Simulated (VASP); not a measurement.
Crystal: SiTe.

```xyz
2
Lattice="3.7143 0.0000 0.0000 -1.8572 3.2167 0.0000 0.0000 0.0000 4.9764" Properties=species:S:1:pos:R:3 pbc="T T T"
Si    0.0000    0.0000    2.4882
Te    0.0000    0.0000    0.0000
```

```yaml
Program: VASP 6.6.1
Task: relaxation of cell and atoms
Functional: BLYP
Potentials_or_basis: VASP PAW PBE potentials, release 64 (Si, Te)
Cutoff: 500 eV
k_mesh: 8 × 8 × 6
Occupations: fermi-dirac, width 0.05 eV
Spin: no spin polarisation
```

At the start: pressure 5.3 GPa; volume 29.73 Å³/atom.

Q: How do energy, volume and symmetry change on relaxing?

A: Over 14 steps the energy falls by 303.1 meV/atom and the volume is 27.34 Å³/atom (-8.0 %); space group P6/mmm (No. 191, to 0.1 Å) before and after.

Step by step:
```
step  energy change (eV)  largest force (eV/Å)  pressure (GPa)  volume (Å³)
   1              0.0000                0.0000            5.31        59.46
   2             -0.2361                0.0000           -2.63        68.14
   3             -0.2429                0.0000           -1.82        66.97
   4             -0.2434                0.0000           -1.60        66.68
   5             -0.3249                0.0000           -2.32        64.62
   6             -0.5793                0.0000           -2.22        58.24
   7             -0.5836                0.0000           -0.24        55.44
   8             -0.5922                0.0000           -1.32        56.85
   9             -0.5999                0.0000            1.05        53.32
  10             -0.6032                0.0000            0.15        54.52
  11             -0.6061                0.0000            0.07        54.54
  12             -0.6061                0.0000            0.07        54.54
  13             -0.6061                0.0000            0.07        54.54
  14             -0.6061                0.0000           -0.04        54.69
```

Final structure:
```yaml
crystal:
  lattice:
    - [3.31540, 0.00000, 0.00000]
    - [-1.65770, 2.87122, 0.00000]
    - [0.00000, 0.00000, 5.74513]
  atoms:
    - { symbol: Si, position: [0.00000, 0.00000, 0.50000] }
    - { symbol: Te, position: [0.00000, 0.00000, 0.00000] }
```

Caveat: a cell axis changed by over 15 % at a fixed basis, so the end point is rough; the PAW data sets were made with another functional, which shifts forces and pressure a little.

The BLYP cell relaxation behind this (2 atoms in its input) took 3.9 min of wall time on one MPI rank of Intel Xeon 8481C. Command: `mpirun -np 1 vasp_std > vasp.out`. The host was shared, so the time is rough.
